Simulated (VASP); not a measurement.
# Ni2S3 (P-3m1) in VASP: a series of runs, part 2 of 2

VASP 6.6.1.

### 3 Relaxation of cell and atoms, PBE

This run uses another cell than the first one, of 16.15 Å³/atom.

File INCAR:

```
SYSTEM = Ni2S3
PREC = Accurate ; ENCUT = 600
EDIFF = 1E-6 ; ISMEAR = 0
SIGMA = 0.1 ; LREAL = .False.
LASPH = .True. ; NELM = 100
ALGO = Normal ; ISIF = 3
LWAVE = .False. ; LCHARG = .False.
GGA = PE ; IBRION = 2
NSW = 90 ; EDIFFG = -0.04
```

File KPOINTS:

```
Automatic mesh
0
Gamma
  6 6 4
  0 0 0
```

File POSCAR:

```
Ni2S3
1.0
    3.9134154095      0.0000000000      0.0000000000
   -1.9567077048      3.3891171602      0.0000000000
    0.0000000000      0.0000000000      6.0886386955
Ni S
2 3
Direct
    0.3333333333      0.6666666667      0.2450000000
    0.6666666667      0.3333333333      0.7550000000
    0.0000000000      0.0000000000      0.0000000000
    0.3333333333      0.6666666667      0.6450000000
    0.6666666667      0.3333333333      0.3550000000
```

Potentials or basis: VASP PAW PBE potentials, release 64 (Ni, S).

Run with:

```console
$ cat potpaw_PBE.64/Ni/POTCAR potpaw_PBE.64/S/POTCAR > POTCAR
$ mpirun -np 1 vasp_std > vasp.out
```

OUTCAR:

```text
SYSTEM = Ni2S3
   PREC = Accurate
   ENCUT = 600
   EDIFF = 1E-6
   ISMEAR = 0
   LREAL = .False.
   LASPH = .True.
   NELM = 100
   ISIF = 3
   GGA = PE
   IBRION = 2
   NSW = 90
   EDIFFG = -0.04

 ion  position               nearest neighbor table
   1  0.333  0.667  0.245-   5 2.36   5 2.36   5 2.36   4 2.44   3 2.71   3 2.71   3 2.71
   2  0.667  0.333  0.755-   4 2.36   4 2.36   4 2.36   5 2.44   3 2.71   3 2.71   3 2.71
   3  0.000  0.000  0.000-   1 2.71   2 2.71   2 2.71   1 2.71   2 2.71   1 2.71
   4  0.333  0.667  0.645-   2 2.36   2 2.36   2 2.36   1 2.44
   5  0.667  0.333  0.355-   1 2.36   1 2.36   1 2.36   2 2.44

  LATTYP: Found a hexagonal cell.
 ALAT       =     3.9134154095
 C/A-ratio  =     1.5558375635

  Lattice vectors:

 A1 = (   3.9134154095,   0.0000000000,   0.0000000000)
 A2 = (  -1.9567077048,   3.3891171602,   0.0000000000)
 A3 = (   0.0000000000,   0.0000000000,   6.0886386955)

Analysis of symmetry for initial positions (statically):
=====================================================================
 Subroutine PRICEL returns:
 Original cell was already a primitive cell.

 Routine SETGRP: Setting up the symmetry group for a
 hexagonal supercell.

 Subroutine GETGRP returns: Found 12 space group operations
 (whereof 12 operations were pure point group operations)
 out of a pool of 24 trial point group operations.

The static configuration has the point symmetry D_3d.

Analysis of symmetry for dynamics (positions and initial velocities):
=====================================================================
 Subroutine PRICEL returns:
 Original cell was already a primitive cell.

 Routine SETGRP: Setting up the symmetry group for a
 hexagonal supercell.

 Subroutine GETGRP returns: Found 12 space group operations
 (whereof 12 operations were pure point group operations)
 out of a pool of 24 trial point group operations.

The dynamic configuration has the point symmetry D_3d.

 Subroutine INISYM returns: Found 12 space group operations
 (whereof 12 operations are pure point group operations),
 and found     1 'primitive' translations

----------------------------------------------------------------------------------------

                                     Primitive cell

  volume of cell :      80.7538

  direct lattice vectors                    reciprocal lattice vectors
     3.913415410  0.000000000  0.000000000     0.255531268  0.147531046  0.000000000
    -1.956707705  3.389117160  0.000000000     0.000000000  0.295062092  0.000000000
     0.000000000  0.000000000  6.088638696     0.000000000  0.000000000  0.164240325

  length of vectors
     3.913415410  3.913415410  6.088638696     0.295062092  0.295062092  0.164240325

  position of ions in fractional coordinates (direct lattice)
     0.333333333  0.666666667  0.245000000
     0.666666667  0.333333333  0.755000000
     0.000000000  0.000000000  0.000000000
     0.333333333  0.666666667  0.645000000
     0.666666667  0.333333333  0.355000000

  ion indices of the primitive-cell ions
   primitive index   ion index
                 1           1
                 2           2
                 3           3
                 4           4
                 5           5

----------------------------------------------------------------------------------------

 KPOINTS: Automatic mesh

[... 55 lines left out ...]
   NGXF,Y,Z  is equivalent  to a cutoff of  27.19, 27.19, 27.30 a.u.
 SYSTEM =  Ni2S3
   PREC   = accura    normal or accurate (medium, high low for compatibility)
   ISTART =      0    job   : 0-new  1-cont  2-samecut
   ICHARG =      2    charge: 1-file 2-atom 10-const
   ISPIN  =      1    spin polarized calculation?
   LNONCOLLINEAR =      F non collinear calculations
   LSORBIT =      F    spin-orbit coupling
   LASPH  =      T    aspherical Exc in radial PAW
   ENCUT  =  600.0 eV  44.10 Ry    6.64 a.u.   7.82  7.82 12.16*2*pi/ulx,y,z
   NELM   =    100;   NELMIN=  2; NELMDL= -5     # of ELM steps
   EDIFF  = 0.1E-05   stopping-criterion for ELM
   LREAL  =      F    real-space projection
   EDIFFG = -.4E-01   stopping-criterion for IOM
   NSW    =     90    number of steps for IOM
   IBRION =      2    ionic relax: 0-MD 1-quasi-New 2-CG
   NFREE  =      1    steps in history (QN), initial steepest desc. (CG)
   ISIF   =      3    stress and relaxation
   ISYM   =      2    0-nonsym 1-usesym 2-fastsym
   POTIM  = 0.5000    time-step for ionic-motion
   TEBEG  =    0.0;   TEEND  =   0.0 temperature during run
   PSTRESS=    0.0 pullay stress
   NELECT =      38.0000    total number of electrons
   NUPDOWN=      -1.0000    fix difference up-down
   EMIN   =  10.00;   EMAX   =-10.00  energy-range for DOS
   EFERMI =   0.00;   METHOD = LEGACY
   ISMEAR =     0;   SIGMA  =   0.10  broadening in eV -4-tet -1-fermi 0-gaus
   EFERMI_NEDOS =   21; number of points for ismear=-14 and -15
   IALGO  =     38    algorithm
   IMIX   =      4    mixing-type and parameters
     AMIX     =   0.40;   BMIX     =  1.00
     AMIX_MAG =   1.60;   BMIX_MAG =  1.00
  volume/ion in A,a.u.               =      16.15       108.99
  Fermi-wavevector in a.u.,A,eV,Ry     =   1.273352  2.406286 22.060828  1.621425
  Thomas-Fermi vector in A             =   2.406180
   LORBIT       =      0    0 simple, 1 ext, 2 COOP (PROOUT), +10 PAW based schemes
   GGA     = PE    functional components
   LHFCALC =     F    Hartree Fock is set to
   AEXX    =    0.0000 exact exchange contribution
   IVDW    =     0    specifies the selected vdW correction
   LEPSILON=     F    determine dielectric tensor
   LRPA    =     F    only Hartree local field effects (RPA)
 conjugate gradient relaxation of ions
 non-spin polarized calculation
 Gauss-broadening in eV      SIGMA  =   0.10
  energy-cutoff  :      600.00
  volume of cell :       80.75
 maximum number of plane-waves:      2718
 NGX is ok and might be reduce to    32
   NGX = 15   NGY = 15   NGZ = 25

--------------------------------------- Ionic step        1  -------------------------------------------

 number of electron      37.9999996 magnetization

 Free energy of the ion-electron system (eV)
  ---------------------------------------------------
  ext. energy  EPLUGINS =         0.00000000
  ---------------------------------------------------
  free energy    TOTEN  =       -22.95444063 eV

  energy without entropy =      -22.93463753  energy(sigma->0) =      -22.94453908

------------------------ aborting loop because EDIFF is reached ----------------------------------------

  FORCE on cell =-STRESS in cart. coord.  units (eV):
  Direction    XX          YY          ZZ          XY          YZ          ZX
  --------------------------------------------------------------------------------------
  -------------------------------------------------------------------------------------
  Total       -4.8840779     -4.8840779     -2.7524777      0.0000000      0.0000000      0.0000000
  in kB      -96.9014843    -96.9014843    -54.6099347      0.0000000      0.0000000      0.0000000
  external PRESSURE =     -82.8043011 kB  Pullay stress =       0.0000000 kB
[... 98 lines left out ...]
  FREE ENERGIE OF THE ION-ELECTRON SYSTEM (eV)
  ---------------------------------------------------
  free  energy   TOTEN  =       -23.1942329462 eV

  energy  without entropy=      -23.1759195599  energy(sigma->0) =      -23.18507625

 E-fermi :   4.7485     XC(G=0):  -9.9786

 val. band max:        4.7267223469   @ k =   0.3333   0.1667   0.0000
 cond. band min:       4.7497174272   @ k =   0.3333   0.3333   0.2500
 fundamental gap:      0.0229950803
 Fermi energy:         4.7485039380

 k-point     1 :       0.0000    0.0000    0.0000
  band No.  band energies     occupation
      1      -9.8302      2.00000
      2      -8.7991      2.00000
      3      -7.8523      2.00000
      4      -0.8253      2.00000
      5       0.8017      2.00000
      6       0.8828      2.00000
[... 613 lines left out ...]
     22       5.8863      0.00000
     23      11.1855      0.00000

[... ionic steps 4 to 43 ...]

--------------------------------------- Ionic step       44  -------------------------------------------

 number of electron      38.0000011 magnetization

------------------------ aborting loop because EDIFF is reached ----------------------------------------
[... 73 lines left out ...]
--------------------------------------- Ionic step       46  -------------------------------------------

 number of electron      38.0000009 magnetization

 Free energy of the ion-electron system (eV)
  ---------------------------------------------------
  ext. energy  EPLUGINS =         0.00000000
  ---------------------------------------------------
  free energy    TOTEN  =       -24.29441270 eV

  energy without entropy =      -24.27181845  energy(sigma->0) =      -24.28311557

 E-fermi :   6.3069     XC(G=0): -10.8306

 val. band max:        6.2823853328   @ k =   0.3333   0.1667   0.0000
 cond. band min:       6.3128529713   @ k =   0.0000   0.3333   0.2500
 fundamental gap:      0.0304676384
 Fermi energy:         6.3068973908

 k-point     1 :       0.0000    0.0000    0.0000
  band No.  band energies     occupation
      1      -8.6448      2.00000
      2      -7.4356      2.00000
      3      -6.6848      2.00000
      4       0.6768      2.00000
      5       1.6650      2.00000
      6       2.2514      2.00000
[... 645 lines left out ...]
  FREE ENERGIE OF THE ION-ELECTRON SYSTEM (eV)
  ---------------------------------------------------
  free  energy   TOTEN  =       -24.2944126985 eV

  energy  without entropy=      -24.2718184460  energy(sigma->0) =      -24.28311557

 reached required accuracy - stopping structural energy minimisation
```

Run time: 41 min. Hardware: 1 thread of Intel Xeon 8259CL, shared host; peak memory 0.26 GiB.

What came out:

* Free energy: -24.2944 eV
* Relaxed volume: 15.71 Å³/atom
* Relaxed cell: a = 3.333 Å, b = 3.333 Å, c = 8.167 Å, α = 90.00°, β = 90.00°, γ = 120.00°
* Space group after relaxing (to 0.1 Å): P-3m1 (No. 164)
* Energy gained by relaxing: 268.0 meV/atom
* Ionic steps: 46
* Pressure after relaxing: 0.2 GPa
* Largest force after relaxing: 0.033 eV/Å
* Band gap on the k mesh: zero (bands 19 and 20 overlap by 1.62 eV)

Forces in eV/Å, atoms in the order of the input:
```
Ni   0.000  0.000 -0.033
Ni   0.000  0.000  0.033
S    0.000  0.000  0.000
S    0.000  0.000 -0.003
S    0.000  0.000  0.003
```

Stress tensor (GPa, compression positive):
```
0.22 0.00 0.00
0.00 0.22 0.00
0.00 0.00 0.07
```

The path:
```tsv
step	energy change (eV)	largest force (eV/Å)	pressure (GPa)	volume (Å³)
1	0.0000	0.4042	-8.28	80.75
3	-0.2398	0.3431	0.49	73.28
5	-0.3481	0.4221	1.46	73.03
7	0.5898	3.2681	31.06	69.56
9	-0.4896	1.1042	7.92	72.21
11	-0.5366	1.1808	8.12	72.92
13	-0.5845	1.7283	10.62	75.46
15	-1.0553	1.1348	1.34	83.25
17	-1.1747	0.4767	-3.56	89.01
19	-1.2601	0.0860	-3.21	89.24
21	-1.2675	0.2084	-3.13	89.27
23	-1.2966	0.1282	-0.22	86.81
25	-1.2966	0.1824	0.15	86.44
27	-1.2980	0.1398	-0.03	86.51
29	-1.3011	0.1325	0.10	85.56
31	-1.3025	0.0735	-0.14	85.91
33	-1.3036	0.0350	-0.46	85.96
35	-1.3057	0.1050	0.10	85.15
37	-1.3082	0.1121	0.10	84.69
39	-1.3194	0.1661	0.27	82.63
41	-1.3338	0.2266	0.39	79.72
43	-1.3374	0.1456	-0.42	79.32
45	-1.3399	0.0504	0.08	78.68
46	-1.3400	0.0328	0.17	78.56
```

Final structure:
```xyz
5
Lattice="3.3326 0.0000 0.0000 -1.6663 2.8861 0.0000 0.0000 0.0000 8.1673" Properties=species:S:1:pos:R:3 pbc="T T T"
Ni    0.0000    1.9241    1.5259
Ni    1.6663    0.9620    6.6414
S     0.0000    0.0000    0.0000
S     0.0000    1.9241    5.5573
S     1.6663    0.9620    2.6100
```

Levels at points of the mesh, in eV from the Fermi level:
```
           k point  band 15  band 16  band 17  band 18  band 19  band 20  band 21  band 22  band 23
(0.00, 0.00, 0.00)    -1.17    -0.27    -0.27     0.49     1.24     1.24     1.98     1.98     5.69
(0.50, 0.00, 0.00)    -1.67    -1.52    -1.47    -1.20    -0.58     0.07     1.38     1.61     3.46
(0.00, 0.00, 0.50)    -0.91    -0.35    -0.33    -0.33     1.38     1.38     1.90     1.90     5.58
(0.50, 0.00, 0.50)    -1.68    -1.66    -1.40    -1.35    -0.73    -0.11     1.76     1.81     4.07
```

Caveat: a cell axis changed by over 15 % at a fixed basis, so the end point is rough; this functional lacks dispersion, which binds the layers, so the pressure and a relaxed spacing across them are unreliable; the run has no spin polarisation. With open d or f shells a metallic result of PBE can be an artefact of self-interaction; +U or a hybrid may open a gap.
